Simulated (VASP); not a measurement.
Wanted: the native input for a VASP 6.6.1 run.

```yaml
Task: single point
Functional: r2SCAN
Potentials_or_basis: VASP PAW PBE potentials, release 64 (Cu, S, Fe, O)
Cutoff: 520 eV
k_mesh: 9 × 9 × 4
Occupations: fermi-dirac, width 0.0427 eV
Spin: no spin polarisation
Dipole_correction: no
Further_INCAR_settings: ALGO = Normal; EDIFF = 1e-06; NBANDS = 41
```

FeCuSO:

```xyz
8
Lattice="3.8761 0.0000 0.0000 0.0000 3.8761 0.0000 0.0000 0.0000 8.7675" Properties=species:S:1:pos:R:3 pbc="T T T"
Cu    2.9070    0.9690    4.3837
Cu    0.9690    2.9070    4.3837
S     0.9690    0.9690    3.0178
S     2.9070    2.9070    5.7497
Fe    0.9690    2.9070    0.0000
Fe    2.9070    0.9690    0.0000
O     0.9690    0.9690    8.1152
O     2.9070    2.9070    0.6523
```

One way to write it, as run:

POSCAR

```
FeCuSO
1.0
    3.8760540000      0.0000000000      0.0000000000
    0.0000000000      3.8760540000      0.0000000000
    0.0000000000      0.0000000000      8.7674940000
Cu S Fe O
2 2 2 2
Direct
    0.7500000000      0.2500000000      0.5000000000
    0.2500000000      0.7500000000      0.5000000000
    0.2500000000      0.2500000000      0.3442000000
    0.7500000000      0.7500000000      0.6558000000
    0.2500000000      0.7500000000      0.0000000000
    0.7500000000      0.2500000000      0.0000000000
    0.2500000000      0.2500000000      0.9256000000
    0.7500000000      0.7500000000      0.0744000000
```

INCAR.step1

```
  PREC = Accurate
  ENCUT = 520
  ISMEAR = -1
  SIGMA = 0.0427
  LREAL = False
  LASPH = True
  NELM = 60
  NBANDS = 41
  GGA = PE
  ALGO = Normal
  EDIFF = 1E-4
  LWAVE = True
  LCHARG = False
```

INCAR.step2

```
  PREC = Accurate
  ENCUT = 520
  EDIFF = 1E-6
  ISMEAR = -1
  SIGMA = 0.0427
  LREAL = False
  LASPH = True
  NELM = 60
  ALGO = Normal
  ISIF = 2
  LWAVE = False
  LCHARG = False
  METAGGA = R2SCAN
  LMIXTAU = True
  NBANDS = 41
  ISTART = 1
```

KPOINTS

```
Automatic mesh
0
Gamma
  9 9 4
```

Potentials or basis: VASP PAW PBE potentials, release 64 (Cu, S, Fe, O).

Command:

```console
$ cat potpaw_PBE.64/Cu/POTCAR potpaw_PBE.64/S/POTCAR potpaw_PBE.64/Fe/POTCAR potpaw_PBE.64/O/POTCAR > POTCAR
$ cp INCAR.step1 INCAR
$ mpirun -np 1 vasp_std > vasp.out
$ cp INCAR.step2 INCAR
$ mpirun -np 1 vasp_std > vasp.out
```

Results of the run:

| Property | Result |
| --- | --- |
| Pressure | -16.1 GPa |
| Largest force | 1.553 eV/Å |
| Band gap on the k mesh | zero (bands 31 and 32 overlap by 0.72 eV) |

Caveat: the stress differs along the axes, from -20 to -9 GPa; the PAW data sets were made with another functional, which shifts forces and pressure a little; the run has no spin polarisation; semilocal functionals often make such compounds metallic where correlation or magnetic order opens a gap, which also shifts bond lengths.

Wall time 25 min on 1 thread of Intel(R) Xeon(R) Platinum 8259CL CPU @ 2.50GHz (Skylake/Cascade Lake) (shared host), peak memory 0.41 GiB.
